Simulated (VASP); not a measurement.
Set up this calculation in VASP 6.6.1, as the native input.

| Property | Result |
| --- | --- |
| Task | single point |
| Functional | PBE |
| Potentials or basis | VASP PAW PBE potentials, release 64 (Si, C) |
| Cutoff | 520 eV |
| k mesh | 2 × 2 × 1 |
| Occupations | methfessel-paxton, width 0.01 eV |
| Spin | no spin polarisation |
| Dipole correction | no |
| Further INCAR settings | ALGO = Normal; EDIFF = 1e-06; NBANDS = 26 |

The structure of SiC lies in POSCAR:

```
SiC
1.0
    3.0756900000      0.0000000000      0.0000000000
   -1.5378500000      2.6636300000      0.0000000000
    0.0000000000      0.0000000000     10.0706500000
Si C
4 4
Direct
    0.6275306810      0.4488986834      0.9329186299
    0.3692774305      0.8306375135      0.4339777472
    0.0602652220      0.1686225189      0.6836341249
    0.0507201835      0.1010316748      0.1836332312
    0.7385065924      0.4872805157      0.7373634274
    0.3704773404      0.7948307385      0.2451915219
    0.0668547395      0.1756422626      0.4945155477
   -0.0587548575      0.1200027782     -0.0078643384
```

These files were run (other wordings do the same):

INCAR

```
SYSTEM = SiC
ALGO = Normal
EDIFF = 1E-6
ENCUT = 520
GGA = PE
GGA_COMPAT = .False.
ISIF = 2
ISMEAR = 1
LASPH = .True.
LCHARG = .True.
LELF = .True.
LREAL = .False.
LVHAR = .True.
LWAVE = .False.
NBANDS = 26
NELM = 120
PREC = Accurate
SIGMA = 0.01
```

KPOINTS

```
k-points
0
Gamma
  2 2 1
  0 0 0
```

Potentials or basis: VASP PAW PBE potentials, release 64 (Si, C).

The run is started by

```bash
$ cat potpaw_PBE.64/Si/POTCAR potpaw_PBE.64/C/POTCAR > POTCAR
$ mpirun -np 1 vasp_std > vasp.out
```

It gave:

The pressure is 8.0 GPa, the largest force is 3.312 eV/Å and the band gap on the k mesh is 1.45 eV (least direct gap 3.08 eV).

Caveat: the k points lie up to 1.18 Å⁻¹ apart, too coarse for converged energies, forces and pressures; forces of over 1 eV/Å act on the atoms, so gaps and moduli don't describe the material at rest.

It took 17 s on 1 thread of Intel Xeon 8481C (shared host), peak memory 0.19 GiB.
